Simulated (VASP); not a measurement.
# ZrS (Fm-3m) in VASP: settings compared, part 2 of 2

VASP 6.6.1.

## 4. Single point, PBEsol

The input, INCAR:

```
SYSTEM = ZrS
  PREC = Accurate
  ENCUT = 500
  EDIFF = 1E-6
  ISMEAR = -1
  SIGMA = 0.03
  LREAL = .FALSE.
  LASPH = .TRUE.
  NELM = 120
  ALGO = Normal
  ISIF = 2
  LWAVE = .FALSE.
  LCHARG = .FALSE.
  GGA = PS
  ISYM = 0
  NBANDS = 16
  GGA_COMPAT = .FALSE.
```

The input, KPOINTS:

```
Automatic mesh
0
Gamma
  9 9 9
  0.5 0.5 0.5
```

The input, POSCAR:

```
ZrS
1.0
    0.0000000000      2.3307480046      2.3307480046
    2.3307480046      0.0000000000      2.3307480046
    2.3307480046      2.3307480046      0.0000000000
Zr S
1 1
Direct
    0.0000000000      0.0000000000      0.0000000000
    0.5000000000      0.5000000000      0.5000000000
```

Potentials or basis: VASP PAW PBE potentials, release 64 (Zr_sv, S).

On the command line:

```sh
cat potpaw_PBE.64/Zr_sv/POTCAR potpaw_PBE.64/S/POTCAR > POTCAR
mpirun -np 1 vasp_std > vasp.out
```

OUTCAR:

```text
SYSTEM = ZrS
   PREC = Accurate
   ENCUT = 500
   EDIFF = 1E-6
   ISMEAR = -1
   LREAL = .FALSE.
   LASPH = .TRUE.
   NELM = 120
   ISIF = 2
   GGA = PS
   ISYM = 0

 ion  position               nearest neighbor table
   1  0.000  0.000  0.000-   2 2.33   2 2.33   2 2.33   2 2.33   2 2.33   2 2.33
   2  0.500  0.500  0.500-   1 2.33   1 2.33   1 2.33   1 2.33   1 2.33   1 2.33

IMPORTANT INFORMATION: All symmetrisations will be switched off!
NOSYMM: (Re-)initialisation of all symmetry stuff for point group C_1.

----------------------------------------------------------------------------------------

                                     Primitive cell
[... 600 lines left out ...]

 [... further k-points ...]
[... 5 lines left out ...]
  --------------------------------------------------------------------------------------
  -------------------------------------------------------------------------------------
  Total       14.1117680     14.1117677     14.1117676     -0.0000022     -0.0000022     -0.0000028
  in kB      892.8449570    892.8449396    892.8449317     -0.0001402     -0.0001369     -0.0001746
  external PRESSURE =     892.8449428 kB  Pullay stress =       0.0000000 kB

 VOLUME and BASIS-vectors are now :
 -----------------------------------------------------------------------------
  energy-cutoff  :      500.00
  volume of cell :       25.32
      direct lattice vectors                 reciprocal lattice vectors
     0.000000000  2.330748005  2.330748005    -0.214523406  0.214523406  0.214523406
     2.330748005  0.000000000  2.330748005     0.214523406 -0.214523406  0.214523406
     2.330748005  2.330748005  0.000000000     0.214523406  0.214523406 -0.214523406

 POSITION                                       TOTAL-FORCE (eV/Angst)
 -----------------------------------------------------------------------------------
      0.00000      0.00000      0.00000         0.000000      0.000000      0.000000
      2.33075      2.33075      2.33075        -0.000000     -0.000000     -0.000000
 -----------------------------------------------------------------------------------
    total drift:                                0.000000     -0.000000      0.000000

  FREE ENERGIE OF THE ION-ELECTRON SYSTEM (eV)
  ---------------------------------------------------
  free  energy   TOTEN  =       -14.5563204860 eV

  energy  without entropy=      -14.5539688577  energy(sigma->0) =      -14.55514467
```

OSZICAR:

```text
N       E                     dE             d eps       ncg     rms          rms(c)
DAV:   1     0.126139347139E+03    0.12614E+03   -0.98528E+03 46816   0.111E+03
DAV:   2    -0.105928542217E+02   -0.13673E+03   -0.13137E+03 60896   0.298E+02
DAV:   3    -0.151880684834E+02   -0.45952E+01   -0.45656E+01 67656   0.483E+01
DAV:   4    -0.152777042943E+02   -0.89636E-01   -0.89596E-01 60056   0.612E+00
DAV:   5    -0.152796904207E+02   -0.19861E-02   -0.19861E-02 67968   0.655E-01    0.356E+01
DAV:   6    -0.145782039080E+02    0.70149E+00   -0.13740E+00 59016   0.976E+00    0.175E+01
DAV:   7    -0.145603974667E+02    0.17806E-01   -0.27564E-01 72232   0.356E+00    0.471E+00
DAV:   8    -0.145567541399E+02    0.36433E-02   -0.42108E-02 58592   0.180E+00    0.285E-01
DAV:   9    -0.145563278006E+02    0.42634E-03   -0.23579E-03 54448   0.453E-01    0.112E-01
DAV:  10    -0.145563291875E+02   -0.13870E-05   -0.11992E-04 54144   0.104E-01    0.748E-02
DAV:  11    -0.145563212055E+02    0.79821E-05   -0.75404E-05 65704   0.739E-02    0.358E-02
DAV:  12    -0.145563204860E+02    0.71949E-06   -0.27942E-06 51528   0.165E-02
   1 F= -.14556320E+02 E0= -.14555145E+02  d E =-.235163E-02
```

stdout:

```text
POSCAR found type information on POSCAR ZrS
 POSCAR found :  2 types and       2 ions
 scaLAPACK will be used
 -----------------------------------------------------------------------------
|                                                                             |
|                                                                             |
|     You enforced a specific xc type in the INCAR file but a different       |
|     I HOPE YOU KNOW WHAT YOU ARE DOING!                                     |
|                                                                             |
 -----------------------------------------------------------------------------

 LDA part: xc-table for (Slater+PW92), standard interpolation
 POSCAR, INCAR and KPOINTS ok, starting setup
 FFT: planning ... GRIDC
 FFT: planning ... GRID_SOFT
 FFT: planning ... GRID
 WAVECAR not read
 entering main loop
```

Wall time 4 min (1 thread of Intel Xeon (Emerald Rapids), shared host); peak memory 0.6 GiB.

Results:

| Item | Value |
| --- | --- |
| Free energy | -14.5563 eV |
| Pressure | 89.3 GPa |
| Band gap on the k mesh | zero (bands 9 and 10 overlap by 4.41 eV) |

Caveat: the cell stands under pressure; the PAW data sets were made with another functional, which shifts forces and pressure a little.

## 5. The runs side by side

| task | level | cell | k mesh | cutoff (eV) | gap on the mesh (eV) | pressure (GPa) |
| --- | --- | --- | --- | --- | --- | --- |
| relaxation of the atoms | PBEsol | atoms relaxed from a = 3.296 Å, angles 60.0°, 2 atoms | 9 × 9 × 9, shifted | 450 | - | 89.3 |
| single point | r2SCAN | a = 3.712 Å, angles 60.0°, 2 atoms | 9 × 9 × 9 | 550 | none | -2.0 |
| single point | PBEsol | a = 3.296 Å, angles 60.0°, 2 atoms | 9 × 9 × 9, shifted | 500 | none | 89.3 |

Alike in all rows: potentials or basis VASP PAW PBE potentials, release 64 (Zr_sv, S); no spin polarisation; smearing fermi-dirac 0.03 eV.

Caveats: the PAW data sets were made with another functional, which shifts forces and pressure a little; the relaxation stopped at its first step, so nothing moved (at least some runs); the highest band is partly filled, so the run has too few bands (at least some runs); the cell stands under pressure (at least some runs).

Total energies depend on the potentials used, so only differences within one code and one set of settings carry meaning.
